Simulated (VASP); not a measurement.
Crystal: Li2S.

```
Li S
1.0
     0.00000    2.85282    2.85282
     2.85282    0.00000    2.85282
     2.85282    2.85282    0.00000
Li S
2 1
Direct
  0.25000 0.25000 0.25000
  0.75000 0.75000 0.75000
  0.00000 0.00000 0.00000
```

* Program: VASP 6.6.1
* Task: relaxation of cell and atoms
* Functional: PBE
* Dispersion: D3(BJ)
* Potentials or basis: VASP PAW PBE potentials, release 64 (Li_sv, S)
* Cutoff: 750 eV
* k mesh: 8 × 8 × 8
* Occupations: gaussian, width 0.02 eV
* Spin: no spin polarisation

At the start: pressure -3.1 GPa; volume 15.48 Å³/atom.

Task: Where does the relaxation end?

Result: Over 4 steps the energy falls by 11.3 meV/atom and the volume is 14.36 Å³/atom (-7.2 %); space group Fm-3m (No. 225, to 0.1 Å) before and after.

Step by step:
```
step  energy change (eV)  largest force (eV/Å)  pressure (GPa)  volume (Å³)
   1              0.0000                0.0000           -3.05        46.44
   2             -0.0277                0.0000           -1.42        44.48
   3             -0.0339                0.0000           -0.09        43.17
   4             -0.0339                0.0000            0.01        43.08
```

Final structure:
```xyz
3
Lattice="0.0000 2.7825 2.7825 2.7825 0.0000 2.7825 2.7825 2.7825 0.0000" Properties=species:S:1:pos:R:3 pbc="T T T"
Li    1.3912    1.3912    1.3912
Li    4.1737    4.1737    4.1737
S     2.7825    2.7825    5.5650
```

Run time: the PBE+D3(BJ) cell relaxation behind this (3 atoms in its input) needed 2.3 min of wall time on one MPI rank of AMD EPYC 7R43 (Zen 3). Command: `mpirun -np 1 vasp_std > vasp.out`. The host was shared, so the time is rough.
